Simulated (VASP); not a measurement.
Input of a VASP 6.6.1 run:

INCAR

```
SYSTEM = AlP
  PREC = Accurate
  ENCUT = 500
  EDIFF = 1E-6
  ISMEAR = 0
  SIGMA = 0.02
  LREAL = .FALSE.
  LASPH = .TRUE.
  NELM = 200
  ALGO = Normal
  ISIF = 2
  LWAVE = .FALSE.
  LCHARG = .FALSE.
  LNONCOLLINEAR = .TRUE.
  MAGMOM = 0 0 0 0 0 0 0 0 0 0 0 0
  LORBIT = 11
  LSORBIT = .TRUE.
  GGA_COMPAT = .FALSE.
  LORBMOM = .TRUE.
  GGA = PE
  NBANDS = 30
```

KPOINTS

```
regular mesh
0
G
  8 6 8
  0 0 0
```

File POSCAR:

```
AlP
1.0
    3.8942773809      0.0000000000      0.0000000000
    0.0000000000      5.5073398878      0.0000000000
    0.0000000000      0.0000000000      3.8942773809
Al P
2 2
Direct
    0.0000000000      0.0000000000      0.0000000000
    0.5000000000      0.5000000000      0.5000000000
    0.0000000000      0.2500000000      0.5000000000
    0.5000000000      0.7500000000      0.0000000000
```

Potentials or basis: VASP PAW PBE potentials, release 64 (Al, P).

Launch:

```bash
$ cat potpaw_PBE.64/Al/POTCAR potpaw_PBE.64/P/POTCAR > POTCAR
$ mpirun -np 1 vasp_ncl > vasp.out
```

Task: Predict the pressure.

Result: -0.1 GPa.

Task: Predict the net moment.

Result: 0.00 μB per cell.

Moments on the atoms (μB; x, y, z):
```
Al  0.00 0.00 0.00
Al  0.00 0.00 0.00
P   0.00 0.00 0.00
P   0.00 0.00 0.00
```

Timing: the PBE single point with spin-orbit coupling behind this (4 atoms in its input) took 8.5 min (wall time) on one MPI rank of Intel Xeon 8259CL. The host was shared, so the time is rough.
